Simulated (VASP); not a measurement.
Here is a VASP 6.6.1 calculation.

Contents of INCAR:

```
SYSTEM = Mg2PbN2
PREC     = Accurate       ! precision mode
ENCUT    = 600            ! plane-wave cutoff, eV
EDIFF    = 1E-6           ! SCF threshold, eV
ISMEAR   = -1             ! smearing method
SIGMA    = 0.05           ! smearing width, eV
LREAL    = .False.        ! projectors in reciprocal space
LASPH    = .True.         ! aspherical terms in the spheres
NELM     = 120            ! most SCF steps
ALGO     = Normal         ! electronic algorithm
ISIF     = 2              ! what is computed and relaxed
LWAVE    = .False.        ! write WAVECAR
LCHARG   = .False.        ! write CHGCAR
GGA      = PE             ! functional
NBANDS   = 22             ! bands
GGA_COMPAT= .False.
```

Contents of KPOINTS:

```
regular mesh
0
Gamma
  9 9 4
  0 0 0
```

POSCAR

```
Mg2PbN2
1.0
    3.6268635271      0.0000000000      0.0000000000
   -1.8134317635      3.1409559505      0.0000000000
    0.0000000000      0.0000000000      6.5658920000
Pb Mg N
1 2 2
Direct
    0.0000000000      0.0000000000      0.5000000000
    0.3333333333      0.6666666667      0.8612240000
    0.6666666667      0.3333333333      0.1387760000
    0.3333333333      0.6666666667      0.2025450000
    0.6666666667      0.3333333333      0.7974550000
```

Potentials or basis: VASP PAW PBE potentials, release 64 (Pb_d, Mg, N).

Command:

```console
$ cat potpaw_PBE.64/Pb_d/POTCAR potpaw_PBE.64/Mg/POTCAR potpaw_PBE.64/N/POTCAR > POTCAR
$ mpirun -np 1 vasp_std > vasp.out
```

(1) Predict the pressure.

(2) Estimate the largest force.

Answers

(1) -0.5 GPa.

(2) 0.008 eV/Å.

Timing: the PBE single point behind this (5 atoms in its input) took 2.1 min of wall time on one MPI rank of Intel Xeon 8481C. The host was shared with other jobs.
